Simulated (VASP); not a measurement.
# Ge4MoW (Pmc2_1) in VASP: notebook

The runs below take Ge4MoW through single point, with PBE.

All numbers are computed with VASP 6.6.1; they aren't measurements. Logs are shortened: lines on timing, memory, paths and dates and some standing lists are left out, and cuts for length are marked.

## 1. The cell of the first run

The structure is orthorhombic, space group Pmc2_1 (No. 26). The conventional cell has a = 3.481 Å, b = 8.623 Å, c = 6.419 Å, α = 90.00°, β = 90.00°, γ = 90.00°. Within 3.6 Å of Ge (site symmetry m) lie 10 Ge at 2.56 to 3.55 Å and 2 W at 2.60 to 2.72 Å and 2 Mo at 2.62 Å. Within 3.6 Å of Ge (site symmetry m) lie 10 Ge at 2.56 to 3.56 Å and 2 Mo at 2.59 to 2.71 Å and 2 W at 2.63 Å. Ge (site symmetry m) has 4 Mo at 2.67 to 2.72 Å and 10 Ge at 2.73 to 3.55 Å and 1 W at 2.88 Å within 3.6 Å. Ge (site symmetry m) has 4 W at 2.68 to 2.71 Å and 10 Ge at 2.72 to 3.56 Å and 1 Mo at 2.88 Å within 3.6 Å. Within 3.5 Å of Mo (site symmetry m) lie 9 Ge at 2.59 to 2.88 Å and 4 Mo at 3.48 to 3.49 Å. Within 3.5 Å of W (site symmetry m) lie 9 Ge at 2.60 to 2.88 Å and 4 W at 3.48 to 3.49 Å.

## 2. Single point, PBE

File INCAR:

```
  PREC = Accurate
  ENCUT = 520
  EDIFF = 1E-7
  ISMEAR = 0
  SIGMA = 0.1
  LREAL = False
  LASPH = True
  NELM = 60
  ALGO = Normal
  ISIF = 2
  LWAVE = False
  LCHARG = True
  GGA = PE
  LVHAR = True
  NBANDS = 96
  KPAR = 4
```

File KPOINTS:

```
regular mesh
0
Gamma
  12 6 6
```

File POSCAR:

```
Ge4MoW
1.0
    3.4811629000      0.0000000000      0.0000000000
    0.0000000000      8.6226377000      0.0000000000
    0.0000000000      0.0000000000      6.4186238000
Ge Mo W
8 2 2
Direct
    0.5000000000      0.2901110000      0.1354100000
    0.0000000000      0.7917660000      0.3652080000
    0.5000000000      0.7098890000      0.6354100000
    0.0000000000      0.2082340000      0.8652080000
    0.5000000000      0.8825240000      0.0615150000
    0.0000000000      0.3825030000      0.4374740000
    0.5000000000      0.1174760000      0.5615150000
    0.0000000000      0.6174970000      0.9374740000
    0.0000000000      0.9206220000      0.7502460000
    0.0000000000      0.0793780000      0.2502460000
    0.5000000000      0.4208930000      0.7501460000
    0.5000000000      0.5791070000      0.2501460000
```

Potentials or basis: VASP PAW PBE potentials, release 64 (Ge_d, Mo_sv, W_sv).

The run is started by

```bash
> cat potpaw_PBE.64/Ge_d/POTCAR potpaw_PBE.64/Mo_sv/POTCAR potpaw_PBE.64/W_sv/POTCAR > POTCAR
> mpirun -np 4 vasp_std > vasp.out
```

OUTCAR:

```text
PREC = Accurate
   ENCUT = 520
   EDIFF = 1E-7
   ISMEAR = 0
   LREAL = False
   LASPH = True
   NELM = 60
   ISIF = 2
   GGA = PE

 ion  position               nearest neighbor table
   1  0.500  0.290  0.135-   4 2.56   4 2.56  12 2.60  10 2.62  10 2.62  11 2.72   6 2.72   6 2.72

   2  0.000  0.792  0.365-   3 2.56   3 2.56  10 2.59  12 2.63  12 2.63   9 2.71   5 2.73   5 2.73

   3  0.500  0.710  0.635-   2 2.56   2 2.56  11 2.60   9 2.62   9 2.62  12 2.72   8 2.72   8 2.72

   4  0.000  0.208  0.865-   1 2.56   1 2.56   9 2.59  11 2.63  11 2.63  10 2.71   7 2.73   7 2.73

   5  0.500  0.883  0.062-   9 2.67   9 2.67  10 2.72  10 2.72   2 2.73   2 2.73  12 2.88
   6  0.000  0.383  0.437-  11 2.68  11 2.68  12 2.71  12 2.71   1 2.72   1 2.72  10 2.88
   7  0.500  0.117  0.562-  10 2.67  10 2.67   9 2.72   9 2.72   4 2.73   4 2.73  11 2.88
   8  0.000  0.617  0.937-  12 2.68  12 2.68  11 2.71  11 2.71   3 2.72   3 2.72   9 2.88
   9  0.000  0.921  0.750-   4 2.59   3 2.62   3 2.62   5 2.67   5 2.67   2 2.71   7 2.72   7 2.72
                             8 2.88  10 3.49  10 3.49
  10  0.000  0.079  0.250-   2 2.59   1 2.62   1 2.62   7 2.67   7 2.67   4 2.71   5 2.72   5 2.72
                             6 2.88   9 3.49   9 3.49
  11  0.500  0.421  0.750-   3 2.60   4 2.63   4 2.63   6 2.68   6 2.68   8 2.71   8 2.71   1 2.72
                             7 2.88  12 3.49  12 3.49
  12  0.500  0.579  0.250-   1 2.60   2 2.63   2 2.63   8 2.68   8 2.68   6 2.71   6 2.71   3 2.72
                             5 2.88  11 3.49  11 3.49

  LATTYP: Found a simple orthorhombic cell.
 ALAT       =     3.4811629000
 B/A-ratio  =     1.8438159846
 C/A-ratio  =     2.4769417427

  Lattice vectors:

 A1 = (  -3.4811629000,   0.0000000000,   0.0000000000)
 A2 = (   0.0000000000,   0.0000000000,   6.4186238000)
 A3 = (   0.0000000000,   8.6226377000,   0.0000000000)

Analysis of symmetry for initial positions (statically):
=====================================================================
 Subroutine PRICEL returns:
 Original cell was already a primitive cell.

 Routine SETGRP: Setting up the symmetry group for a
 simple orthorhombic supercell.

 Subroutine GETGRP returns: Found  4 space group operations
 (whereof  2 operations were pure point group operations)
 out of a pool of  8 trial point group operations.

The static configuration has the point symmetry C_1h.
 The point group associated with its full space group is C_2v.

Analysis of symmetry for dynamics (positions and initial velocities):
=====================================================================
 Subroutine PRICEL returns:
 Original cell was already a primitive cell.

 Routine SETGRP: Setting up the symmetry group for a
 simple orthorhombic supercell.

 Subroutine GETGRP returns: Found  4 space group operations
 (whereof  2 operations were pure point group operations)
 out of a pool of  8 trial point group operations.

The dynamic configuration has the point symmetry C_1h.
 The point group associated with its full space group is C_2v.

 Subroutine INISYM returns: Found  4 space group operations
 (whereof  2 operations are pure point group operations),
 and found     1 'primitive' translations

----------------------------------------------------------------------------------------

                                     Primitive cell

  volume of cell :     192.6666

  direct lattice vectors                    reciprocal lattice vectors
     3.481162900  0.000000000  0.000000000     0.287260329  0.000000000  0.000000000
     0.000000000  8.622637700  0.000000000     0.000000000  0.115973793  0.000000000
     0.000000000  0.000000000  6.418623800     0.000000000  0.000000000  0.155796637

  length of vectors
     3.481162900  8.622637700  6.418623800     0.287260329  0.115973793  0.155796637

  position of ions in fractional coordinates (direct lattice)
     0.500000000  0.290111000  0.135410000
     0.000000000  0.791766000  0.365208000
     0.500000000  0.709889000  0.635410000
     0.000000000  0.208234000  0.865208000
     0.500000000  0.882524000  0.061515000
     0.000000000  0.382503000  0.437474000
     0.500000000  0.117476000  0.561515000
     0.000000000  0.617497000  0.937474000
     0.000000000  0.920622000  0.750246000
     0.000000000  0.079378000  0.250246000
     0.500000000  0.420893000  0.750146000
     0.500000000  0.579107000  0.250146000

  ion indices of the primitive-cell ions
   primitive index   ion index
                 1           1
                 2           2
                 3           3
                 4           4
                 5           5
                 6           6
                 7           7
                 8           8
                 9           9
                10          10
                11          11
                12          12

----------------------------------------------------------------------------------------

 KPOINTS: regular mesh

Automatic generation of k-mesh.
 Grid dimensions read from file:
 generate k-points for:   12    6    6

 Generating k-lattice:

  Cartesian coordinates                     Fractional coordinates (reciprocal lattice)
     0.023938361  0.000000000  0.000000000     0.083333333  0.000000000  0.000000000
     0.000000000  0.019328966  0.000000000     0.000000000  0.166666667  0.000000000
     0.000000000  0.000000000  0.025966106     0.000000000  0.000000000  0.166666667

  Length of vectors
     0.023938361  0.019328966  0.025966106

  Shift w.r.t. Gamma in fractional coordinates (k-lattice)
     0.000000000  0.000000000  0.000000000

 Subroutine IBZKPT returns following result:
 ===========================================

 Found    112 irreducible k-points:

 Following reciprocal coordinates:
            Coordinates               Weight
  0.000000  0.000000  0.000000      1.000000
  0.083333  0.000000  0.000000      2.000000
  0.166667  0.000000  0.000000      2.000000
  0.250000  0.000000  0.000000      2.000000
  0.333333  0.000000  0.000000      2.000000
  0.416667  0.000000  0.000000      2.000000
[... 16 lines left out ...]
  0.083333  0.500000  0.000000      2.000000
  0.166667  0.500000  0.000000      2.000000
 [... further k-points ...]
   k-points           NKPTS =    112   k-points in BZ     NKDIM =    112   number of bands    NBANDS=     96
   number of dos      NEDOS =    301   number of ions     NIONS =     12
   total plane-waves  NPLWV =  86016
   dimension x,y,z NGX =    28 NGY =   64 NGZ =   48
   dimension x,y,z NGXF=    56 NGYF=  128 NGZF=   96
   ions per type =               8   2   2
   NGX,Y,Z   is equivalent  to a cutoff of  13.37, 12.34, 12.43 a.u.
   NGXF,Y,Z  is equivalent  to a cutoff of  26.74, 24.68, 24.86 a.u.
 SYSTEM =  unknown system
   PREC   = accura    normal or accurate (medium, high low for compatibility)
   ISTART =      0    job   : 0-new  1-cont  2-samecut
   ICHARG =      2    charge: 1-file 2-atom 10-const
   ISPIN  =      1    spin polarized calculation?
   LNONCOLLINEAR =      F non collinear calculations
   LSORBIT =      F    spin-orbit coupling
   LASPH  =      T    aspherical Exc in radial PAW
   ENCUT  =  520.0 eV  38.22 Ry    6.18 a.u.   6.47 16.03 11.93*2*pi/ulx,y,z
   NELM   =     60;   NELMIN=  2; NELMDL= -5     # of ELM steps
   EDIFF  = 0.1E-06   stopping-criterion for ELM
   LREAL  =      F    real-space projection
   EDIFFG = 0.1E-05   stopping-criterion for IOM
   NSW    =      0    number of steps for IOM
   IBRION =     -1    ionic relax: 0-MD 1-quasi-New 2-CG
   NFREE  =      0    steps in history (QN), initial steepest desc. (CG)
   ISIF   =      2    stress and relaxation
   ISYM   =      2    0-nonsym 1-usesym 2-fastsym
   POTIM  = 0.5000    time-step for ionic-motion
   TEBEG  =    0.0;   TEEND  =   0.0 temperature during run
   PSTRESS=    0.0 pullay stress
   NELECT =     168.0000    total number of electrons
   NUPDOWN=      -1.0000    fix difference up-down
   EMIN   =  10.00;   EMAX   =-10.00  energy-range for DOS
   EFERMI =   0.00;   METHOD = LEGACY
   ISMEAR =     0;   SIGMA  =   0.10  broadening in eV -4-tet -1-fermi 0-gaus
   EFERMI_NEDOS =   21; number of points for ismear=-14 and -15
   IALGO  =     38    algorithm
   IMIX   =      4    mixing-type and parameters
     AMIX     =   0.40;   BMIX     =  1.00
     AMIX_MAG =   1.60;   BMIX_MAG =  1.00
  volume/ion in A,a.u.               =      16.06       108.35
  Fermi-wavevector in a.u.,A,eV,Ry     =   1.564021  2.955570 33.282031  2.446160
  Thomas-Fermi vector in A             =   2.666706
   LORBIT       =      0    0 simple, 1 ext, 2 COOP (PROOUT), +10 PAW based schemes
   GGA     = PE    functional components
   LHFCALC =     F    Hartree Fock is set to
   AEXX    =    0.0000 exact exchange contribution
   IVDW    =     0    specifies the selected vdW correction
   LEPSILON=     F    determine dielectric tensor
   LRPA    =     F    only Hartree local field effects (RPA)
 non-spin polarized calculation
 Gauss-broadening in eV      SIGMA  =   0.10
  energy-cutoff  :      520.00
  volume of cell :      192.67
 maximum number of plane-waves:      5236
 NGX is ok and might be reduce to    28

 number of electron     167.9999847 magnetization

 Free energy of the ion-electron system (eV)
  ---------------------------------------------------
  ext. energy  EPLUGINS =         0.00000000
  ---------------------------------------------------
  free energy    TOTEN  =       -84.59563829 eV

  energy without entropy =      -84.58786843  energy(sigma->0) =      -84.59175336

 E-fermi :   9.3733     XC(G=0): -12.5036

 val. band max:        9.3717397475   @ k =   0.0000   0.1667   0.1667
 cond. band min:       9.3793964190   @ k =   0.1667   0.0000   0.0000
 fundamental gap:      0.0076566715
 Fermi energy:         9.3732670204

 k-point     1 :       0.0000    0.0000    0.0000
  band No.  band energies     occupation
      1     -64.6310      2.00000
      2     -64.6289      2.00000
      3     -51.4569      2.00000
      4     -51.4514      2.00000
      5     -28.9392      2.00000
      6     -28.8787      2.00000
[... 88 lines left out ...]
     95      12.9721      0.00000
     96      13.1700      0.00000

 k-point     2 :       0.0833    0.0000    0.0000
  band No.  band energies     occupation
      1     -64.6309      2.00000
      2     -64.6288      2.00000
      3     -51.4565      2.00000
      4     -51.4511      2.00000
      5     -28.9386      2.00000
      6     -28.8781      2.00000
[... 2167 lines left out ...]
     95      12.9580      0.00000
     96      13.0203      0.00000

 k-point    24 :       0.1667    0.5000    0.0000
  band No.  band energies     occupation
      1     -64.6305      2.00000
      2     -64.6284      2.00000
      3     -51.4555      2.00000
      4     -51.4501      2.00000
      5     -28.9369      2.00000
      6     -28.8767      2.00000
[... 88 lines left out ...]
     95      12.3222      0.00000
     96      12.4543      0.00000

 [... further k-points ...]

------------------------ aborting loop because EDIFF is reached ----------------------------------------

  FORCE on cell =-STRESS in cart. coord.  units (eV):
  Direction    XX          YY          ZZ          XY          YZ          ZX
  --------------------------------------------------------------------------------------
  -------------------------------------------------------------------------------------
  Total        0.2584738      0.2687248      0.2710381      0.0000000      0.0000000      0.0000000
  in kB        2.1494171      2.2346627      2.2538992      0.0000000      0.0000000      0.0000000
  external PRESSURE =       2.2126596 kB  Pullay stress =       0.0000000 kB

 VOLUME and BASIS-vectors are now :
 -----------------------------------------------------------------------------
  energy-cutoff  :      520.00
  volume of cell :      192.67
      direct lattice vectors                 reciprocal lattice vectors
     3.481162900  0.000000000  0.000000000     0.287260329  0.000000000  0.000000000
     0.000000000  8.622637700  0.000000000     0.000000000  0.115973793  0.000000000
     0.000000000  0.000000000  6.418623800     0.000000000  0.000000000  0.155796637

 POSITION                                       TOTAL-FORCE (eV/Angst)
 -----------------------------------------------------------------------------------
      1.74058      2.50152      0.86915         0.000000      0.001513     -0.001813
      0.00000      6.82711      2.34413         0.000000     -0.000546      0.001311
      1.74058      6.12112      4.07846         0.000000     -0.001513     -0.001813
      0.00000      1.79553      5.55344         0.000000      0.000546      0.001311
      1.74058      7.60968      0.39484         0.000000     -0.002029      0.001430
      0.00000      3.29818      2.80798         0.000000      0.000521     -0.000993
      1.74058      1.01295      3.60415         0.000000      0.002029      0.001430
      0.00000      5.32445      6.01729         0.000000     -0.000521     -0.000993
      0.00000      7.93819      4.81555         0.000000     -0.000116      0.004205
      0.00000      0.68445      1.60623         0.000000      0.000116      0.004205
      1.74058      3.62921      4.81490         0.000000     -0.000036     -0.004140
      1.74058      4.99343      1.60559         0.000000      0.000036     -0.004140
 -----------------------------------------------------------------------------------
    total drift:                                0.000000      0.000000     -0.000848

  FREE ENERGIE OF THE ION-ELECTRON SYSTEM (eV)
  ---------------------------------------------------
  free  energy   TOTEN  =       -84.5956382929 eV

  energy  without entropy=      -84.5878684329  energy(sigma->0) =      -84.59175336
```

Run time: 8.1 min. Hardware: 4 MPI ranks of Intel Xeon 6975P-C (Granite Rapids), shared host; peak memory 1.4 GiB.

What came out:

```yaml
Free_energy: -84.5956 eV
Pressure: 0.2 GPa
Largest_force: 0.004 eV/Å
Band_gap_on_the_k_mesh: zero (bands 84 and 85 overlap by 0.44 eV)
```

Forces in eV/Å, atoms in the order of the input:
```
Ge   0.000  0.002 -0.002
Ge   0.000 -0.001  0.001
Ge   0.000 -0.002 -0.002
Ge   0.000  0.001  0.001
Ge   0.000 -0.002  0.001
Ge   0.000  0.001 -0.001
Ge   0.000  0.002  0.001
Ge   0.000 -0.001 -0.001
Mo   0.000  0.000  0.004
Mo   0.000  0.000  0.004
W    0.000  0.000 -0.004
W    0.000  0.000 -0.004
```

Levels at points of the mesh, in eV from the Fermi level:
```tsv
k point	band 81	band 82	band 83	band 84	band 85	band 86	band 87	band 88
(0.00, 0.00, 0.00)	-0.85	-0.62	-0.49	-0.27	-0.06	0.35	0.56	1.02
(0.50, 0.00, 0.00)	-1.70	-1.64	-1.25	-1.22	1.14	1.17	1.20	1.39
(0.00, 0.50, 0.00)	-0.93	-0.89	0.03	0.25	0.34	0.50	1.33	1.63
(0.50, 0.50, 0.00)	-1.24	-1.23	-1.23	-1.14	0.92	1.07	1.40	1.65
(0.00, 0.00, 0.50)	-0.65	-0.65	-0.26	-0.26	0.67	0.67	1.54	1.54
(0.50, 0.00, 0.50)	-1.57	-1.57	-1.54	-1.54	1.23	1.23	1.49	1.49
(0.00, 0.50, 0.50)	-0.60	-0.60	-0.37	-0.37	0.86	0.86	1.22	1.22
(0.50, 0.50, 0.50)	-1.37	-1.37	-1.32	-1.32	1.43	1.43	1.82	1.82
```

Caveat: spin-orbit coupling is left out, which moves the levels of the heavy elements.

(Part 1 of 2 ends here.)

The gap in the log of VASP goes by the Fermi energy; the results here count the filled bands.